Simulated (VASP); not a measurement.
Wanted: the native input for a VASP 6.6.1 run.

- Task: single point
- Functional: PBE
- Potentials or basis: VASP PAW PBE potentials, release 64 (Nb_sv, Te)
- Cutoff: 520 eV
- k mesh: 6 × 6 × 5
- Occupations: fermi-dirac, width 0.05 eV
- Spin: no spin polarisation
- Dipole correction: no
- Further INCAR settings: ALGO = Normal; EDIFF = 1e-07; NBANDS = 16

The structure of NbTe lies in POSCAR:

```
NbTe
1.0
    3.7029700000      0.0000000000      0.0000000000
   -1.8514900000      3.2068700000      0.0000000000
    0.0000000000      0.0000000000      3.6942100000
Nb Te
1 1
Direct
    0.0207000000      0.0233400000      0.5054400000
    0.6979453490      0.3267407114      0.9915500000
```

The input as run:

INCAR

```
SYSTEM = NbTe
  ALGO = Normal
  EDIFF = 1E-7
  ENCUT = 520
  GGA = PE
  ISIF = 2
  ISMEAR = -1
  LASPH = .TRUE.
  LCHARG = .FALSE.
  LREAL = .FALSE.
  LWAVE = .FALSE.
  NBANDS = 16
  NELM = 100
  PREC = Accurate
  SIGMA = 0.05
```

KPOINTS

```
k-points
0
G
  6 6 5
  0 0 0
```

Potentials or basis: VASP PAW PBE potentials, release 64 (Nb_sv, Te).

Launch:

```sh
$ cat potpaw_PBE.64/Nb_sv/POTCAR potpaw_PBE.64/Te/POTCAR > POTCAR
$ mpirun -np 1 vasp_std > vasp.out
```

Results of the run:

```yaml
Pressure: 0.3 GPa
Largest_force: 1.462 eV/Å
```

Caveat: forces of over 1 eV/Å act on the atoms, so gaps and moduli don't describe the material at rest.

It took 120 s on 1 thread of AMD EPYC 7R13, with other jobs on the host, peak memory 0.18 GiB.
